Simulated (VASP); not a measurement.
# ZnS: single point with LDA

Crystal: ZnS.

```
CELL_PARAMETERS angstrom
3.73822 0.00000 0.00000
-1.86911 3.23739 0.00000
0.00000 0.00000 6.14254
ATOMIC_POSITIONS crystal
Zn 0.33333 0.66667 0.00059
Zn 0.66667 0.33333 0.50059
S 0.33333 0.66667 0.37441
S 0.66667 0.33333 0.87441
```

* Program: VASP 6.6.1
* Task: single point
* Functional: LDA
* Potentials or basis: VASP PAW LDA potentials, release 64 (Zn, S)
* Cutoff: 500 eV
* k mesh: 9 × 9 × 4
* Occupations: gaussian, width 0.01 eV
* Spin: no spin polarisation
* Dipole correction: no
* Further INCAR settings: ALGO = Normal; EDIFF = 1e-06; NBANDS = 26

```yaml
Pressure: 0.2 GPa
Band_gap_on_the_k_mesh: 2.23 eV
```

Levels at points of the mesh, in eV from the valence-band top:
```csv
k point,band 16,band 17,band 18,band 19,band 20,band 21
"(0.00, 0.00, 0.00)",-0.10,0.00,0.00,2.23,3.02,6.12
"(0.00, 0.00, 0.50)",-0.52,-0.52,-0.52,3.53,3.53,6.61
```

Run time: 48 s on 1 thread of Intel(R) Xeon(R) Processor (Emerald Rapids) (shared host), peak memory 0.19 GiB.
